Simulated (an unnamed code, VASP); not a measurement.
## HfNb2O2 in VASP and in the unnamed code

```
Hf Nb O
1.0
     4.18451    0.00000    0.00000
     0.00000    4.18451    0.00000
     0.00000    0.00000    4.54090
Hf Nb O
1 2 2
Direct
  0.50000 0.50000 0.50000
  0.00000 0.50000 0.50000
  0.50000 0.00000 0.50000
  0.50000 0.50000 0.81808
  0.50000 0.50000 0.18192
```

Alike in both runs: task relaxation of cell and atoms; functional PBE; k mesh 4 × 4 × 4; occupations gaussian, width 0.1 eV; no spin polarisation.

|  | VASP | unnamed code |
| --- | --- | --- |
| version | VASP 6.6.1 | unnamed code |
| potentials or method | VASP PAW PBE potentials, release 64 (Hf_pv, Nb_sv, O), cutoff 600 eV | scalar-relativistic, plane waves, PAW |
| valence electrons in the cell | 48 | 64 |

```tsv
	VASP	unnamed code	unnamed code less VASP
gap on the k mesh at the Fermi level, each at its own relaxed structure (eV)	none	none	-
relaxed volume (Å³/atom)	27.30	27.84	+0.547
relaxed cell length with the largest relative difference (Å)	5.018	5.064	+0.0460
```

A gap of «none» marks a metal or a gap that the smearing closes. VASP's potentials hold 48 valence electrons a cell and the unnamed code's 64, so a difference there can come from the potentials and not from the codes.

The k mesh is coarse, so the values compare programs but aren't converged. Neither program's run includes spin-orbit coupling. Noted on VASP's run: the volume moved by over 15 %.

Cost of the runs:

|  | VASP | unnamed code |
| --- | --- | --- |
| wall time | not given | 75 s |
| run on | 1 core | 1 thread |
| processor | AMD EPYC 7R13 (Zen 3) | Intel Xeon Platinum 8375C (Ice Lake) |
| launch command | `mpirun -np 1 vasp_std > vasp.out` | `dft run input.yaml --threads 1 --pin off --max-ram 2560MiB --backend cpu --events-out ev --progress --plain --runs-dir out` |

Each time is that of a single run on a shared host, so it is rough. The unnamed code's time covers its whole relaxation, of 14 steps. The unnamed code was a development build. These times show the scale of the cost.
